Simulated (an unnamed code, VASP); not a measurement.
**One calculation of Ga3P, two programs**

```xyz
4
Lattice="4.0891 0.0000 0.0000 0.0000 4.0891 0.0000 0.0000 0.0000 4.0891" Properties=species:S:1:pos:R:3 pbc="T T T"
Ga    0.0000    2.0445    2.0445
Ga    2.0445    0.0000    2.0445
Ga    2.0445    2.0445    0.0000
P     0.0000    0.0000    0.0000
```

Alike in both runs: task relaxation of cell and atoms; functional PBE; k mesh 12 × 12 × 12; occupations gaussian, width 0.1 eV; no spin polarisation.

|  | VASP | unnamed code |
| --- | --- | --- |
| version | VASP 6.6.1 | unnamed code |
| potentials or method | VASP PAW PBE potentials, release 64 (Ga_d, P) | scalar-relativistic, plane waves, PAW |
| plane-wave cutoff (eV) | 600 | 420 |
| valence electrons in the cell | 44 | 44 |

VASP gave:

```
gap on the k mesh at the Fermi level, each at its own relaxed structure (eV)  : none
relaxed volume (Å³/atom)                                                      : 18.39
relaxed length of the cell vector where the two differ most in proportion (Å) : 4.190
```

**Question.** Estimate the unnamed code's values.

**Answer.** gap on the k mesh at the Fermi level, each at its own relaxed structure (eV): none; relaxed volume (Å³/atom): 18.37; relaxed length of the cell vector where the two differ most in proportion (Å): 4.188.

A gap of «none» marks a metal or a gap that the smearing closes.

Run times:

- unnamed code: 65 s of wall time on 1 thread of an Intel Xeon Platinum 8259CL (Skylake/Cascade Lake), started by `dft run input.yaml --threads 1 --pin off --max-ram 2560MiB --backend cpu --events-out ev --progress --plain --runs-dir out`.

Each time is that of a single run on a host shared with other jobs, which can slow it. The unnamed code's time covers its whole relaxation, of 5 steps. The unnamed code was a development build. These times show the scale of the cost.
